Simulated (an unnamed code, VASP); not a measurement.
Cd3Pd in VASP and in the unnamed code

```
CELL_PARAMETERS angstrom
4.27564 0.02019 0.02597
0.02019 4.17308 0.01342
0.02597 0.01342 4.19403
ATOMIC_POSITIONS crystal
Cd 0.97886 0.53389 0.51077
Cd 0.49688 0.01853 0.53529
Cd 0.48811 0.50657 0.96629
Pd 0.95950 0.02006 0.99186
```

Alike in both runs: task single point; functional LDA; k mesh 4 × 4 × 4; no spin polarisation.

|  | VASP | unnamed code |
| --- | --- | --- |
| version | VASP 6.6.1 | unnamed code |
| potentials or method | VASP PAW LDA potentials, release 64 (Cd, Pd), cutoff 520 eV | plane waves, PAW |
| occupations | methfessel-paxton of order 1, width 0.1 eV | cold, width 0.1 eV |
| valence electrons in the cell | 46 | 78 |

VASP gave:

- pressure (GPa): -4.4
- traceless stress, the component that is largest in VASP (GPa): -0.58
- rms of the force components (eV/Å): 0.542

Which values does the unnamed code return?

Pressure (GPa): -5.2; traceless stress, the component that is largest in VASP (GPa): -0.57; rms of the force components (eV/Å): 0.508.

LDA's correlation is that of Perdew and Zunger in VASP and of Perdew and Wang (1992) in the unnamed code. Atom by atom the forces differ by 0.035 eV/Å (rms over components). VASP's potentials hold 46 valence electrons a cell and the unnamed code's 78, so a difference there can come from the potentials and not from the codes. The unnamed code's warnings: stress scf threshold loose.

The k mesh is coarse, so the values compare programs but aren't converged.
